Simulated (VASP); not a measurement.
Here is a VASP 6.6.1 calculation.

File INCAR:

```
  PREC = Accurate
  ENCUT = 520
  EDIFF = 1E-6
  ISMEAR = 0
  SIGMA = 0.02
  LREAL = False
  LASPH = True
  NELM = 120
  ALGO = Normal
  ISIF = 2
  LWAVE = False
  LCHARG = False
  LDIPOL = True
  IDIPOL = 3
  DIPOL = 0.5 0.5 0.500
  GGA = PE
  NBANDS = 16
  GGA_COMPAT = False
  NELMDL = -8
```

Contents of KPOINTS:

```
Automatic mesh
0
Gamma
  9 9 1
```

Contents of POSCAR:

```
ZnO
1.0
    3.3250000000      0.0000000000      0.0000000000
   -1.6625000000      2.8795344676      0.0000000000
    0.0000000000      0.0000000000     28.0000000000
Zn O
1 1
Direct
    0.3333333333      0.6666666667      0.5101964286
    0.6666666667      0.3333333333      0.4898035714
```

Potentials or basis: VASP PAW PBE potentials, release 64 (Zn, O).

The run is started by

```bash
$ cat potpaw_PBE.64/Zn/POTCAR potpaw_PBE.64/O/POTCAR > POTCAR
$ mpirun -np 1 vasp_std > vasp.out
```

Task: Predict the band gap on the k mesh.

Result: 1.31 eV.

Task: Predict the largest force.

Result: 2.114 eV/Å.

Forces in eV/Å, atoms in the order of the input:
```
Zn   0.000  0.000 -2.114
O    0.000  0.000  2.114
```

Timing: the PBE single point behind this (2 atoms in its input) took 2.2 min on one MPI rank of Intel Xeon 8481C. The host was shared with other jobs, which can slow a run.
